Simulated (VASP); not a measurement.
Al7N, 8 atoms in the cell. The structure is hexagonal, space group P-62m (No. 189). Conventional cell: a = 4.852 Å, b = 4.852 Å, c = 7.458 Å, α = 90.00°, β = 90.00°, γ = 120.00°. Al (site symmetry m2m) has 10 Al at 2.63 to 3.59 Å within 3.6 Å. Al (site symmetry -6) has 9 Al at 2.80 to 3.31 Å and 3 N at 2.80 Å within 3.7 Å. Within 2.4 Å of Al (site symmetry 3m) lie 1 N at 1.77 Å. Within 2.4 Å of N (site symmetry -62m) lie 2 Al at 1.77 Å. The cell was generated, and may not be a known phase.

| Quantity | Value |
| --- | --- |
| Program | VASP 6.6.1 |
| Task | single point |
| Functional | PBE |
| Potentials or basis | VASP PAW PBE potentials, release 64 (Al, N) |
| Cutoff | 600 eV |
| k mesh | 5 × 5 × 2 |
| Occupations | gaussian, width 0.2 eV |
| Spin | no spin polarisation |
| Dipole correction | no |
| Further INCAR settings | ALGO = Normal; EDIFF = 1e-06; NBANDS = 23 |

Potentials or basis: VASP PAW PBE potentials, release 64 (Al, N).

The run is started by

```console
$ cat potpaw_PBE.64/Al/POTCAR potpaw_PBE.64/N/POTCAR > POTCAR
$ mpirun -np 1 vasp_std > vasp.out
```

Hardware: 1 thread of Intel Xeon 8481C (shared host).

Estimate the wall time of this run.

It took 97 s on 1 thread of Intel Xeon 8481C, with other jobs on the host, peak memory 0.29 GiB. Counts: scf iterations 16, k points 10.
